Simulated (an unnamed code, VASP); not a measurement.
**Si3Sn: VASP beside the unnamed code**

```xyz
4
Lattice="2.0239 1.1685 6.6337 -2.0239 1.1685 6.6337 0.0000 -2.3370 6.6337" Properties=species:S:1:pos:R:3 pbc="T T T"
Si    2.0239    1.1685    6.7557
Si    0.0000    0.0000    9.8149
Si    0.0000    0.0000    7.4697
Sn    0.0000    0.0000   17.4200
```

Alike in both runs: task single point; functional r2SCAN; k mesh 6 × 6 × 6; no spin polarisation.

|  | VASP | unnamed code |
| --- | --- | --- |
| version | VASP 6.6.1 | unnamed code |
| potentials or method | VASP PAW PBE potentials, release 64 (Si, Sn_d) | plane waves, PAW |
| plane-wave cutoff (eV) | 520 | 500 |
| occupations | gaussian, width 0.01 eV | fixed |
| valence electrons in the cell | 26 | 26 |

```tsv
	VASP	unnamed code	unnamed code less VASP
gap on the k mesh at the Fermi level (eV)	0.40	0.39	-0.006
pressure (GPa)	-0.2	0.0	+0.16
```

VASP's potentials were made for PBE, not for r2SCAN.

Run times:

|  | VASP | unnamed code |
| --- | --- | --- |
| wall time | not given | 3.9 s |
| run on | 1 core | 2 threads |
| processor | Intel Xeon 8259CL | Intel Xeon 6975P-C (Granite Rapids) |
| launch command | `mpirun -np 1 vasp_std > vasp.out` | `dft run input.yaml --threads 2 --pin off --max-ram 2764MiB --backend cpu --events-out ev --progress --plain --runs-dir out` |

Each time is that of a single run on a host shared with other jobs, which can slow it. A run may also have computed things that aren't shown. The unnamed code was a development build. These times show the scale of the cost.
